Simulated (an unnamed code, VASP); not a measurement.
Two plane-wave programs on BN

The input INCAR:

```
SYSTEM = BN
PREC     = Accurate       ! precision mode
ENCUT    = 520            ! plane-wave cutoff, eV
EDIFF    = 1E-6           ! SCF threshold, eV
ISMEAR   = 1              ! smearing method
SIGMA    = 0.05           ! smearing width, eV
LREAL    = .FALSE.        ! projectors in reciprocal space
LASPH    = .TRUE.         ! aspherical terms in the spheres
NELM     = 100            ! most SCF steps
ALGO     = Normal         ! electronic algorithm
ISIF     = 2              ! what is computed and relaxed
LWAVE    = .FALSE.        ! write WAVECAR
LCHARG   = .FALSE.        ! write CHGCAR
GGA      = PE             ! functional
IVDW     = 12             ! dispersion correction
NBANDS   = 16             ! bands
```

File KPOINTS:

```
regular mesh
0
G
  12 12 4
  0 0 0
```

The input POSCAR:

```
BN
1.0
    2.5061127838      0.0000000000      0.0000000000
   -1.2530563919      2.1703573356      0.0000000000
    0.0000000000      0.0000000000      6.5923998870
B N
2 2
Direct
   -0.0098370898     -0.0196741796      0.5000000000
    0.3298614742      0.6597229485      0.0000000000
    0.0026792347      0.0053584693      0.0000000000
    0.6742587062      0.3485174124      0.5000000000
```

Input for the unnamed code:

```yaml
crystal:
  lattice:
    - [2.5061127838, 0.0, 0.0]
    - [-1.2530563919, 2.1703573356, 0.0]
    - [0.0, 0.0, 6.592399887]
  atoms:
    - { symbol: B, position: [-0.0098370898, -0.0196741796, 0.5] }
    - { symbol: B, position: [0.3298614742, 0.6597229485, 0.0] }
    - { symbol: "N", position: [0.0026792347, 0.0053584693, 0.0] }
    - { symbol: "N", position: [0.6742587062, 0.3485174124, 0.5] }
basis:
  ecutwfc: 520.0
kpoints:
  mp_grid: { grid: [12, 12, 4] }
hamiltonian:
  xc: pbe
  dispersion: d3bj
scf:
  occupations: { method: methfessel_paxton, width: 0.05 }
output:
  forces: true
  stress: true
  eigenvalues: true
```

Change from the starting cell: mode 4 frozen in at +0.000 Å and mode 10 at -0.043 Å (largest displacements).

Alike in both runs: task single point; functional PBE; dispersion D3(BJ); k mesh 12 × 12 × 4; occupations methfessel-paxton of order 1, width 0.05 eV; no spin polarisation.

```csv
,VASP,unnamed code
version,VASP 6.6.1,unnamed code
potentials or method,"VASP PAW PBE potentials, release 64 (B, N)","scalar-relativistic, plane waves, PAW"
plane-wave cutoff (eV),520,520
valence electrons in the cell,16,16
```

|  | VASP | unnamed code | unnamed code less VASP |
| --- | --- | --- | --- |
| gap on the k mesh at the Fermi level (eV) | 4.12 | 4.12 | +0.006 |
| least direct gap on the mesh (eV) | 4.49 | 4.49 | +0.001 |
| pressure (GPa) | 1.4 | 1.4 | -0.02 |
| traceless stress, the component that is largest in VASP (GPa) | 7.10 | 7.00 | -0.099 |
| rms of the force components (eV/Å) | 1.500 | 1.503 | +0.0032 |

Atom by atom the forces differ by 0.003 eV/Å (rms over components).

How long it took:

|  | unnamed code | VASP |
| --- | --- | --- |
| wall time | 6.7 s | not given |
| run on | 1 thread | 1 core |
| processor | Arm Neoverse V1 | Intel Xeon 8259CL |
| launch command | `dft run input.yaml --threads 1 --pin off --max-ram 2048MiB --backend cpu --events-out ev --progress --plain --runs-dir out` | `mpirun -np 1 vasp_std > vasp.out` |

Each time is that of a single run on a shared host, so it is rough. A run may also have computed things that aren't shown. The unnamed code was a development build. These times show the scale of the cost.
